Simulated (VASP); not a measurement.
Set up this calculation in VASP 6.6.1, as the native input.

```yaml
Task: relaxation of cell and atoms
Functional: PBEsol-based screened hybrid with 25 % exact exchange
Potentials_or_basis: VASP PAW PBE potentials, release 64 (Ag)
Cutoff: 600 eV
k_mesh: 6 × 6 × 6
Occupations: fermi-dirac, width 0.05 eV
Spin: no spin polarisation
Dipole_correction: no
Grid_for_exact_exchange_PRECFOCK: Normal
Share_of_exact_exchange: 0.25
Further_INCAR_settings: ALGO = Normal; EDIFF = 1e-06; IBRION = 2; EDIFFG = -0.01; NSW = 60; ISIF = 3
Screening_parameter: 0.207 1/Å
```

The system is Ag.

```
Ag
1.0
    -1.65565    1.65565    1.65565
     1.65565   -1.65565    1.65565
     1.65565    1.65565   -1.65565
Ag
1
Direct
  0.00000 0.00000 0.00000
```

This isn't the form of Ag at room conditions, which is fcc.

These files were run (other wordings do the same):

POSCAR

```
Ag
1.0
   -1.6556540000      1.6556540000      1.6556540000
    1.6556540000     -1.6556540000      1.6556540000
    1.6556540000      1.6556540000     -1.6556540000
Ag
1
Direct
    0.0000000000      0.0000000000      0.0000000000
```

INCAR.step1

```
SYSTEM = Ag
PREC     = Accurate       ! precision mode
ENCUT    = 600            ! plane-wave cutoff, eV
EDIFF    = 1E-5           ! SCF threshold, eV
ISMEAR   = -1             ! smearing method
SIGMA    = 0.05           ! smearing width, eV
LREAL    = .False.        ! projectors in reciprocal space
LASPH    = .True.         ! aspherical terms in the spheres
NELM     = 80             ! most SCF steps
ALGO     = Normal         ! electronic algorithm
LWAVE    = .True.         ! write WAVECAR
LCHARG   = .False.        ! write CHGCAR
GGA      = PE             ! functional
NBANDS   = 12             ! bands
```

INCAR.step2

```
SYSTEM = Ag
PREC     = Accurate       ! precision mode
ENCUT    = 600            ! plane-wave cutoff, eV
EDIFF    = 1E-6           ! SCF threshold, eV
ISMEAR   = -1             ! smearing method
SIGMA    = 0.05           ! smearing width, eV
LREAL    = .False.        ! projectors in reciprocal space
LASPH    = .True.         ! aspherical terms in the spheres
NELM     = 80             ! most SCF steps
ALGO     = Normal         ! electronic algorithm
ISIF     = 3              ! what is computed and relaxed
LWAVE    = .False.        ! write WAVECAR
LCHARG   = .False.        ! write CHGCAR
GGA      = PS             ! functional
LHFCALC  = .True.         ! exact exchange
AEXX     = 0.25           ! exact-exchange fraction
HFSCREEN = 0.207          ! screening, 1/A
PRECFOCK = Normal       
IBRION   = 2              ! ionic algorithm
NSW      = 60             ! ionic steps
EDIFFG   = -0.01          ! ionic threshold
ISTART   = 1
```

KPOINTS

```
regular mesh
0
Gamma
  6 6 6
  0 0 0
```

Potentials or basis: VASP PAW PBE potentials, release 64 (Ag).

Launch:

```bash
$ cat potpaw_PBE.64/Ag/POTCAR > POTCAR
$ cp INCAR.step1 INCAR
$ mpirun -np 1 vasp_std > vasp.out
$ cp INCAR.step2 INCAR
$ mpirun -np 1 vasp_std > vasp.out
```

It gave:

```yaml
Relaxed_volume: 17.03 Å³/atom
Relaxed_cell: a = 2.807 Å, b = 2.807 Å, c = 2.807 Å, α = 109.47°, β = 109.47°, γ = 109.47°
Space_group_after_relaxing_to_0.1_Å: Im-3m (No. 229)
Energy_gained_by_relaxing: 20.0 meV/atom
Ionic_steps: 3
Pressure_after_relaxing: 0.0 GPa
Band_gap_on_the_k_mesh: zero (an odd number of electrons rules out a gap without spin polarisation)
```

Caveat: the k points lie up to 0.46 Å⁻¹ apart in the final cell, too coarse for converged energies and pressures of a metal; the PAW data sets were made with another functional, which shifts forces and pressure a little.

Wall time 14 min on 1 thread of Intel(R) Xeon(R) 6975P-C (Granite Rapids), with other jobs on the host, peak memory 0.26 GiB.
